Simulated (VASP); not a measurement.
A run of VASP 6.6.1 is set up as follows.

The input INCAR:

```
SYSTEM = PtS2
PREC     = Accurate       ! precision mode
ENCUT    = 520            ! plane-wave cutoff, eV
EDIFF    = 1E-6           ! SCF threshold, eV
ISMEAR   = -1             ! smearing method
SIGMA    = 0.02           ! smearing width, eV
LREAL    = .FALSE.        ! projectors in reciprocal space
LASPH    = .TRUE.         ! aspherical terms in the spheres
NELM     = 60             ! most SCF steps
ALGO     = Normal         ! electronic algorithm
ISIF     = 2              ! what is computed and relaxed
LWAVE    = .FALSE.        ! write WAVECAR
LCHARG   = .FALSE.        ! write CHGCAR
LDIPOL   = .TRUE.       
IDIPOL   = 3            
DIPOL    = 0.5 0.5 0.303
GGA      = PE             ! functional
NBANDS   = 18             ! bands
```

Contents of KPOINTS:

```
regular mesh
0
G
  12 12 1
  0 0 0
```

Contents of POSCAR:

```
PtS2
1.0
    3.6264533073      0.0000000000      0.0000000000
   -1.8132266537      3.0640006729      0.0000000000
    0.0000000000      0.0000000000     29.6849614792
Pt S
1 2
Direct
    0.0000000000      0.0000000000      0.3031838194
    0.3356502501      0.6713005002      0.3441546832
    0.6643497499      0.3286994998      0.2622129556
```

Potentials or basis: VASP PAW PBE potentials, release 64 (Pt, S).

Command:

```console
$ cat potpaw_PBE.64/Pt/POTCAR potpaw_PBE.64/S/POTCAR > POTCAR
$ mpirun -np 1 vasp_std > vasp.out
```

(1) Estimate the band gap on the k mesh.

(2) Estimate the largest force.

Results:

(1) 1.72 eV, indirect (least direct gap 1.84 eV).

(2) 0.069 eV/Å.

Caveat: the cell differs from its parent crystal (uniaxial x strain +2.5%); spin-orbit coupling is left out, which moves the levels of the heavy elements.

Timing: the PBE single point behind this (3 atoms in its input) took 3.7 min of wall time on one MPI rank of Intel Xeon 6975P-C (Granite Rapids). The host was shared, so the time is rough.
